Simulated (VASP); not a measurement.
The system is Ta.

```xyz
2
Lattice="2.9004 0.0000 0.0000 -1.4502 2.5118 0.0000 0.0000 0.0000 5.1663" Properties=species:S:1:pos:R:3 pbc="T T T"
Ta    1.4502    0.8373    3.8747
Ta    0.0000    1.6745    1.2916
```

This isn't the form of Ta at room conditions, which is bcc.

```yaml
Program: VASP 6.6.1
Task: relaxation of cell and atoms
Functional: LDA
Potentials_or_basis: VASP PAW LDA potentials, release 64 (Ta_sv_GW)
Cutoff: 500 eV
k_mesh: 6 × 6 × 4
Occupations: gaussian, width 0.1 eV
Spin: no spin polarisation
```

At the start: pressure -13.1 GPa; volume 18.82 Å³/atom.

Task: Where does the relaxation end?

Result: Over 7 steps the energy falls by 56.9 meV/atom and the volume is 17.51 Å³/atom (-7.0 %); space group P6_3/mmc (No. 194, to 0.1 Å) before and after.

Step by step:
| step | energy change (eV) | largest force (eV/Å) | pressure (GPa) | volume (Å³) |
| --- | --- | --- | --- | --- |
| 1 | 0.0000 | 0.0000 | -13.14 | 37.64 |
| 2 | 0.5382 | 0.0000 | 45.44 | 29.84 |
| 3 | -0.1121 | 0.0000 | -0.78 | 35.19 |
| 4 | -0.1124 | 0.0000 | -0.22 | 35.07 |
| 5 | -0.1124 | 0.0000 | 0.30 | 35.02 |
| 6 | -0.1137 | 0.0000 | 0.23 | 35.02 |
| 7 | -0.1138 | 0.0000 | 0.22 | 35.02 |

Final structure:
```yaml
crystal:
  lattice:
    - [2.81817, 0.00000, 0.00000]
    - [-1.40908, 2.44061, 0.00000]
    - [0.00000, 0.00000, 5.09126]
  atoms:
    - { symbol: Ta, position: [0.66667, 0.33333, 0.75000] }
    - { symbol: Ta, position: [0.33333, 0.66667, 0.25000] }
```

Caveat: the k points lie up to 0.43 Å⁻¹ apart in the final cell, too coarse for converged energies and pressures of a metal.

The LDA cell relaxation behind this (2 atoms in its input) took 69 s on one MPI rank of AMD EPYC 7R13 (Zen 3). Launch command: `mpirun -np 1 vasp_std > vasp.out`. The host was shared, so the time is rough.
